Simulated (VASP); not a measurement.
# CdTe in VASP: notebook

CdTe is run at these levels: PBE; tasks: single point.

Everything below comes from runs of VASP 6.6.1. Logs are shortened: lines on timing, memory, paths and dates and some standing lists are left out, and cuts for length are marked.

## (1) The cell of the first run

The structure is trigonal, space group R3m (No. 160). The conventional cell has a = 4.639 Å, b = 4.639 Å, c = 11.248 Å, α = 90.00°, β = 90.00°, γ = 120.00°. Cd (site symmetry 3m) has 4 Te at 2.83 Å within 3.7 Å. Te (site symmetry 3m) has 4 Cd at 2.83 Å within 3.7 Å.

## (2) Single point, PBE (strain along [111] -1.0%)

Input file INCAR:

```
SYSTEM = CdTe
  PREC = Accurate
  ENCUT = 520
  EDIFF = 1E-6
  ISMEAR = -1
  SIGMA = 0.02
  LREAL = .FALSE.
  LASPH = .TRUE.
  NELM = 100
  ALGO = Normal
  ISIF = 2
  LWAVE = .FALSE.
  LCHARG = .FALSE.
  GGA = PE
  NBANDS = 16
```

Input file KPOINTS:

```
regular mesh
0
G
  6 6 6
  0 0 0
```

Input file POSCAR:

```
CdTe
1.0
   -0.0218663674      3.2580887484      3.2580887484
    3.2580887484     -0.0218663674      3.2580887484
    3.2580887484      3.2580887484     -0.0218663674
Cd Te
1 1
Direct
   -0.0006879033     -0.0006879033     -0.0006879033
    0.2506879033      0.2506879033      0.2506879033
```

Potentials or basis: VASP PAW PBE potentials, release 64 (Cd, Te).

Started as:

```console
$ cat potpaw_PBE.64/Cd/POTCAR potpaw_PBE.64/Te/POTCAR > POTCAR
$ mpirun -np 1 vasp_std > vasp.out
```

OUTCAR:

```text
SYSTEM = CdTe
   PREC = Accurate
   ENCUT = 520
   EDIFF = 1E-6
   ISMEAR = -1
   LREAL = .FALSE.
   LASPH = .TRUE.
   NELM = 100
   ISIF = 2
   GGA = PE

 ion  position               nearest neighbor table
   1  0.999  0.999  0.999-   2 2.83   2 2.83   2 2.83   2 2.83
   2  0.251  0.251  0.251-   1 2.83   1 2.83   1 2.83   1 2.83

  LATTYP: Found a trigonal (rhomboedric) cell.
 ALAT       =     4.6076851805
 COS(alpha) =     0.4932774813

  Lattice vectors:

 A1 = (  -0.0218663674,   3.2580887484,   3.2580887484)
 A2 = (   3.2580887484,  -0.0218663674,   3.2580887484)
 A3 = (   3.2580887484,   3.2580887484,  -0.0218663674)

Analysis of symmetry for initial positions (statically):
=====================================================================
 Subroutine PRICEL returns:
 Original cell was already a primitive cell.

 Routine SETGRP: Setting up the symmetry group for a
 trigonal (rhombohedral) supercell.

 Subroutine GETGRP returns: Found  6 space group operations
 (whereof  6 operations were pure point group operations)
 out of a pool of 12 trial point group operations.

The static configuration has the point symmetry C_3v.

Analysis of symmetry for dynamics (positions and initial velocities):
=====================================================================
 Subroutine PRICEL returns:
 Original cell was already a primitive cell.

 Routine SETGRP: Setting up the symmetry group for a
 trigonal (rhombohedral) supercell.

 Subroutine GETGRP returns: Found  6 space group operations
 (whereof  6 operations were pure point group operations)
 out of a pool of 12 trial point group operations.

The dynamic configuration has the point symmetry C_3v.

 Subroutine INISYM returns: Found  6 space group operations
 (whereof  6 operations are pure point group operations),
 and found     1 'primitive' translations

----------------------------------------------------------------------------------------

                                     Primitive cell

  volume of cell :      69.8665

  direct lattice vectors                    reciprocal lattice vectors
    -0.021866367  3.258088748  3.258088748    -0.151927841  0.152954380  0.152954380
     3.258088748 -0.021866367  3.258088748     0.152954380 -0.151927841  0.152954380
     3.258088748  3.258088748 -0.021866367     0.152954380  0.152954380 -0.151927841

  length of vectors
     4.607685181  4.607685181  4.607685181     0.264333414  0.264333414  0.264333414

  position of ions in fractional coordinates (direct lattice)
     0.999312097  0.999312097  0.999312097
     0.250687903  0.250687903  0.250687903

  ion indices of the primitive-cell ions
   primitive index   ion index
                 1           1
                 2           2

----------------------------------------------------------------------------------------

 KPOINTS: regular mesh

Automatic generation of k-mesh.
 Grid dimensions read from file:
 generate k-points for:    6    6    6

 Generating k-lattice:

  Cartesian coordinates                     Fractional coordinates (reciprocal lattice)
    -0.025321307  0.025492397  0.025492397     0.166666667  0.000000000  0.000000000
     0.025492397 -0.025321307  0.025492397     0.000000000  0.166666667  0.000000000
     0.025492397  0.025492397 -0.025321307     0.000000000  0.000000000  0.166666667

  Length of vectors
     0.044055569  0.044055569  0.044055569

  Shift w.r.t. Gamma in fractional coordinates (k-lattice)
     0.000000000  0.000000000  0.000000000

 Subroutine IBZKPT returns following result:
 ===========================================

 Found     32 irreducible k-points:

 Following reciprocal coordinates:
            Coordinates               Weight
  0.000000  0.000000  0.000000      1.000000
  0.166667  0.000000 -0.000000      6.000000
  0.333333  0.000000  0.000000      6.000000
  0.500000 -0.000000 -0.000000      3.000000
  0.166667  0.166667 -0.000000      6.000000
  0.333333  0.166667  0.000000     12.000000
[... 16 lines left out ...]
  0.500000  0.500000  0.166667      6.000000
 -0.333333  0.500000  0.166667     12.000000
 [... further k-points ...]
   k-points           NKPTS =     32   k-points in BZ     NKDIM =     32   number of bands    NBANDS=     16
   number of dos      NEDOS =    301   number of ions     NIONS =      2
   total plane-waves  NPLWV =  46656
   dimension x,y,z NGX =    36 NGY =   36 NGZ =   36
   dimension x,y,z NGXF=    72 NGYF=   72 NGZF=   72
   ions per type =               1   1
   NGX,Y,Z   is equivalent  to a cutoff of  12.99, 12.99, 12.99 a.u.
   NGXF,Y,Z  is equivalent  to a cutoff of  25.98, 25.98, 25.98 a.u.
 SYSTEM =  CdTe
   PREC   = accura    normal or accurate (medium, high low for compatibility)
   ISTART =      0    job   : 0-new  1-cont  2-samecut
   ICHARG =      2    charge: 1-file 2-atom 10-const
   ISPIN  =      1    spin polarized calculation?
   LNONCOLLINEAR =      F non collinear calculations
   LSORBIT =      F    spin-orbit coupling
   LASPH  =      T    aspherical Exc in radial PAW
   ENCUT  =  520.0 eV  38.22 Ry    6.18 a.u.   8.57  8.57  8.57*2*pi/ulx,y,z
   NELM   =    100;   NELMIN=  2; NELMDL= -5     # of ELM steps
   EDIFF  = 0.1E-05   stopping-criterion for ELM
   LREAL  =      F    real-space projection
   EDIFFG = 0.1E-04   stopping-criterion for IOM
   NSW    =      0    number of steps for IOM
   IBRION =     -1    ionic relax: 0-MD 1-quasi-New 2-CG
   NFREE  =      0    steps in history (QN), initial steepest desc. (CG)
   ISIF   =      2    stress and relaxation
   ISYM   =      2    0-nonsym 1-usesym 2-fastsym
   POTIM  = 0.5000    time-step for ionic-motion
   TEBEG  =    0.0;   TEEND  =   0.0 temperature during run
   PSTRESS=    0.0 pullay stress
   NELECT =      18.0000    total number of electrons
   NUPDOWN=      -1.0000    fix difference up-down
   EMIN   =  10.00;   EMAX   =-10.00  energy-range for DOS
   EFERMI =   0.00;   METHOD = LEGACY
   ISMEAR =    -1;   SIGMA  =   0.02  broadening in eV -4-tet -1-fermi 0-gaus
   EFERMI_NEDOS =   21; number of points for ismear=-14 and -15
   IALGO  =     38    algorithm
   IMIX   =      4    mixing-type and parameters
     AMIX     =   0.40;   BMIX     =  1.00
     AMIX_MAG =   1.60;   BMIX_MAG =  1.00
  volume/ion in A,a.u.               =      34.93       235.74
  Fermi-wavevector in a.u.,A,eV,Ry     =   1.041700  1.968528 14.764213  1.085139
  Thomas-Fermi vector in A             =   2.176332
   LORBIT       =      0    0 simple, 1 ext, 2 COOP (PROOUT), +10 PAW based schemes
   GGA     = PE    functional components
   LHFCALC =     F    Hartree Fock is set to
   AEXX    =    0.0000 exact exchange contribution
   IVDW    =     0    specifies the selected vdW correction
   LEPSILON=     F    determine dielectric tensor
   LRPA    =     F    only Hartree local field effects (RPA)
 non-spin polarized calculation
  energy-cutoff  :      520.00
  volume of cell :       69.87
 maximum number of plane-waves:      1897
 NGX is ok and might be reduce to    36
   NGX = 17   NGY = 17   NGZ = 17

 number of electron      18.0000003 magnetization

 Free energy of the ion-electron system (eV)
  ---------------------------------------------------
  ext. energy  EPLUGINS =         0.00000000
  ---------------------------------------------------
  free energy    TOTEN  =        -4.79340531 eV

  energy without entropy =       -4.79340531  energy(sigma->0) =       -4.79340531

 E-fermi :   2.4762     XC(G=0):  -8.4674

 val. band max:        2.1468503663   @ k =   0.0000   0.0000   0.0000
 cond. band min:       2.8041144920   @ k =   0.0000   0.0000   0.0000
 fundamental gap:      0.6572641256
 Fermi energy:         2.4762345621

 k-point     1 :       0.0000    0.0000    0.0000
  band No.  band energies     occupation
      1      -8.9111      2.00000
      2      -6.0885      2.00000
      3      -6.0885      2.00000
      4      -6.0864      2.00000
      5      -5.8467      2.00000
      6      -5.8467      2.00000
[... 8 lines left out ...]
     15      11.4246      0.00000
     16      11.4246      0.00000

 k-point     2 :       0.1667    0.0000   -0.0000
  band No.  band energies     occupation
      1      -8.8178      2.00000
      2      -6.0711      2.00000
      3      -6.0698      2.00000
      4      -6.0076      2.00000
      5      -5.8479      2.00000
      6      -5.8474      2.00000
[... 8 lines left out ...]
     15      10.5585      0.00000
     16      10.6152      0.00000

 k-point     3 :       0.3333    0.0000    0.0000
  band No.  band energies     occupation
      1      -8.6318      2.00000
      2      -6.0409      2.00000
      3      -6.0407      2.00000
      4      -5.8450      2.00000
      5      -5.8432      2.00000
      6      -5.7449      2.00000
[... 8 lines left out ...]
     15      10.9119      0.00000
     16      11.0302      0.00000

 k-point     4 :       0.5000   -0.0000   -0.0000
  band No.  band energies     occupation
      1      -8.5407      2.00000
      2      -6.0294      2.00000
      3      -6.0289      2.00000
      4      -5.8398      2.00000
      5      -5.8373      2.00000
      6      -5.5189      2.00000
[... 8 lines left out ...]
     15      12.2719      0.00000
     16      12.4207      0.00000
[... 324 lines left out ...]
 k-point    22 :      -0.1667    0.3333    0.1667
  band No.  band energies     occupation
      1      -8.5139      2.00000
      2      -5.9994      2.00000
      3      -5.9917      2.00000
      4      -5.8833      2.00000
      5      -5.8351      2.00000
      6      -5.5469      2.00000
[... 8 lines left out ...]
     15      12.2775      0.00000
     16      13.3594      0.00000

 k-point    23 :       0.5000    0.5000    0.1667
  band No.  band energies     occupation
      1      -8.4535      2.00000
      2      -5.9765      2.00000
      3      -5.9581      2.00000
      4      -5.9058      2.00000
      5      -5.8258      2.00000
      6      -5.4234      2.00000
[... 8 lines left out ...]
     15      12.7671      0.00000
     16      13.5201      0.00000

 k-point    24 :      -0.3333    0.5000    0.1667
  band No.  band energies     occupation
      1      -8.4271      2.00000
      2      -5.9671      2.00000
      3      -5.9641      2.00000
      4      -5.8900      2.00000
      5      -5.8344      2.00000
      6      -5.3282      2.00000
[... 8 lines left out ...]
     15      13.0581      0.00000
     16      13.3952      0.00000

 [... further k-points ...]

------------------------ aborting loop because EDIFF is reached ----------------------------------------

  FORCE on cell =-STRESS in cart. coord.  units (eV):
  Direction    XX          YY          ZZ          XY          YZ          ZX
  --------------------------------------------------------------------------------------
  -------------------------------------------------------------------------------------
  Total        0.6745365      0.6745365      0.6745365      0.0538168      0.0538168      0.0538168
  in kB       15.4684616     15.4684616     15.4684616      1.2341262      1.2341262      1.2341262
  external PRESSURE =      15.4684616 kB  Pullay stress =       0.0000000 kB

 VOLUME and BASIS-vectors are now :
 -----------------------------------------------------------------------------
  energy-cutoff  :      520.00
  volume of cell :       69.87
      direct lattice vectors                 reciprocal lattice vectors
    -0.021866367  3.258088748  3.258088748    -0.151927841  0.152954380  0.152954380
     3.258088748 -0.021866367  3.258088748     0.152954380 -0.151927841  0.152954380
     3.258088748  3.258088748 -0.021866367     0.152954380  0.152954380 -0.151927841

 POSITION                                       TOTAL-FORCE (eV/Angst)
 -----------------------------------------------------------------------------------
      6.48984      6.48984      6.48984        -0.000549     -0.000549     -0.000549
      1.62805      1.62805      1.62805         0.000549      0.000549      0.000549
 -----------------------------------------------------------------------------------
    total drift:                                0.000086      0.000086      0.000086

  FREE ENERGIE OF THE ION-ELECTRON SYSTEM (eV)
  ---------------------------------------------------
  free  energy   TOTEN  =        -4.7934053146 eV

  energy  without entropy=       -4.7934053141  energy(sigma->0) =       -4.79340531
```

Wall time 39 s (1 thread of Intel Xeon 6975P-C, shared host); peak memory 0.22 GiB.

What came out:

```yaml
Free_energy: -4.7934 eV
Pressure: 1.5 GPa
Band_gap_on_the_k_mesh: 0.66 eV, direct
```

Caveat: the cell differs from its parent crystal (strain along [111] -1.0%); spin-orbit coupling is left out, which moves the levels of the heavy elements.

## (3) Single point, PBE (shear xy strain +1.0%)

Input file INCAR:

```
SYSTEM = CdTe
ALGO     = Normal         ! electronic algorithm
EDIFF    = 1E-7           ! SCF threshold, eV
ENCUT    = 520            ! plane-wave cutoff, eV
GGA      = PE             ! functional
ISIF     = 2              ! what is computed and relaxed
ISMEAR   = -1             ! smearing method
LASPH    = .True.         ! aspherical terms in the spheres
LCHARG   = .False.        ! write CHGCAR
LREAL    = .False.        ! projectors in reciprocal space
LWAVE    = .False.        ! write WAVECAR
NBANDS   = 16             ! bands
NELM     = 80             ! most SCF steps
PREC     = Accurate       ! precision mode
SIGMA    = 0.02           ! smearing width, eV
```

Input file KPOINTS:

```
k-points
0
Gamma
  6 6 6
  0 0 0
```

Input file POSCAR:

```
CdTe
1.0
    0.0163997756      3.2799551159      3.2799551159
    3.2799551159      0.0163997756      3.2799551159
    3.2963548915      3.2963548915      0.0000000000
Cd Te
1 1
Direct
    0.0009837482      0.0009837482     -0.0009837482
    0.2490162518      0.2490162518      0.2509837482
```

Potentials or basis: VASP PAW PBE potentials, release 64 (Cd, Te).

Started as:

```console
$ cat potpaw_PBE.64/Cd/POTCAR potpaw_PBE.64/Te/POTCAR > POTCAR
$ mpirun -np 1 vasp_std > vasp.out
```

Run time: 57 s. Hardware: 1 thread of Intel Xeon 6975P-C, shared host; peak memory 0.23 GiB.

Results (log left out):

| Property | Result |
| --- | --- |
| Free energy | -4.7994 eV |
| Pressure | 1.1 GPa |
| Band gap on the k mesh | 0.63 eV, direct |

Stress tensor (GPa, compression positive):
```
 1.12 -0.19  0.00
-0.19  1.12  0.00
 0.00  0.00  1.12
```

Levels at points of the mesh, in eV from the valence-band top:
```csv
k point,band 7,band 8,band 9,band 10,band 11,band 12
"(0.00, 0.00, 0.00)",-0.05,-0.03,0.00,0.63,4.56,4.60
"(0.50, 0.00, 0.00)",-4.24,-0.78,-0.75,1.72,5.15,5.16
"(0.50, 0.50, 0.00)",-4.16,-1.81,-1.73,2.59,2.72,8.62
"(0.00, 0.00, 0.50)",-4.26,-0.75,-0.72,1.79,5.19,5.20
"(0.50, 0.00, 0.50)",-4.16,-1.77,-1.77,2.65,2.66,8.60
```

Caveat: the cell differs from its parent crystal (shear xy strain +1.0%); spin-orbit coupling is left out, which moves the levels of the heavy elements.
